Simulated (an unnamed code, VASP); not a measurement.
# Two plane-wave programs on SnTe2

Contents of POSCAR:

```
SnTe2
1.0
    0.0000000000      3.7010376726      3.7010376726
    3.7010376726      0.0000000000      3.7010376726
    3.7010376726      3.7010376726      0.0000000000
Sn Te
1 2
Direct
    0.0000000000      0.0000000000      0.0000000000
    0.2500000000      0.2500000000      0.2500000000
    0.7500000000      0.7500000000      0.7500000000
```

File INCAR.step1:

```
SYSTEM = SnTe2
ALGO = Normal
EDIFF = 1E-5
ENCUT = 400
GGA = PE
GGA_COMPAT = .FALSE.
ISIF = 2
ISMEAR = -1
LASPH = .TRUE.
LCHARG = .FALSE.
LREAL = .FALSE.
LWAVE = .TRUE.
NBANDS = 20
NELM = 120
PREC = Accurate
SIGMA = 0.02
```

The input INCAR.step2:

```
SYSTEM = SnTe2
AEXX = 0.2
ALGO = Normal
EDIFF = 1E-6
ENCUT = 400
GGA = PE
GGA_COMPAT = .FALSE.
HFSCREEN = 0.1
ISIF = 2
ISMEAR = -1
ISTART = 1
LASPH = .TRUE.
LCHARG = .FALSE.
LHFCALC = .TRUE.
LREAL = .FALSE.
LWAVE = .FALSE.
NBANDS = 20
NELM = 120
PREC = Accurate
PRECFOCK = Normal
SIGMA = 0.02
```

Contents of KPOINTS:

```
k-points
0
G
  4 4 4
  0 0 0
```

Input for the unnamed code:

```yaml
crystal:
  lattice:
    - [0.0, 3.7010376726, 3.7010376726]
    - [3.7010376726, 0.0, 3.7010376726]
    - [3.7010376726, 3.7010376726, 0.0]
  atoms:
    - { symbol: Sn, position: [0.0, 0.0, 0.0] }
    - { symbol: Te, position: [0.25, 0.25, 0.25] }
    - { symbol: Te, position: [0.75, 0.75, 0.75] }
kpoints:
  mp_grid: { grid: [4, 4, 4] }
hamiltonian:
  xc: { exchange: pbe, correlation: pbe, exx: { coeff: 0.2, omega: 0.1 } }
scf:
  occupations: { method: fermi_dirac, width: 0.02 }
  n_extra_bands: 4
output:
  forces: true
  stress: true
  eigenvalues: true
```

Alike in both runs: task single point; functional PBE-based screened hybrid with a share of 0.2 of exact exchange and HFSCREEN = 0.1; k mesh 4 × 4 × 4; occupations fermi-dirac, width 0.02 eV; no spin polarisation.

|  | VASP | unnamed code |
| --- | --- | --- |
| version | VASP 6.6.1 | unnamed code |
| potentials or method | VASP PAW PBE potentials, release 64 (Sn_d, Te) | plane waves |
| plane-wave cutoff (eV) | 400 | 420 |
| valence electrons in the cell | 26 | 46 |

|  | VASP | unnamed code | unnamed code less VASP |
| --- | --- | --- | --- |
| pressure (GPa) | -0.5 | -0.3 | +0.24 |

VASP's potentials were made for PBE, not for PBE-based screened hybrid. VASP's potentials hold 26 valence electrons a cell and the unnamed code's 46, so a difference there can come from the potentials and not from the codes. The unnamed code's warnings: filled band counts differ across k points, stress exchange threshold loose, stress scf threshold loose.

The k mesh is coarse, so the values compare programs but aren't converged. Spin-orbit coupling is off throughout.

Time and hardware:

|  | unnamed code | VASP |
| --- | --- | --- |
| wall time | 27 s | not given |
| run on | 4 threads | 1 core |
| processor | Arm Neoverse N1 | virtual AMD Turin |
| launch command | `dft run input.yaml --threads 4 --pin off --max-ram 3686MiB --backend cpu --events-out ev --progress --plain --runs-dir out` | `mpirun -np 1 vasp_std > vasp.out` |

Each run was timed once on a host shared with other jobs, which can slow it. A time includes anything else that the run computed. The unnamed code was a development build.
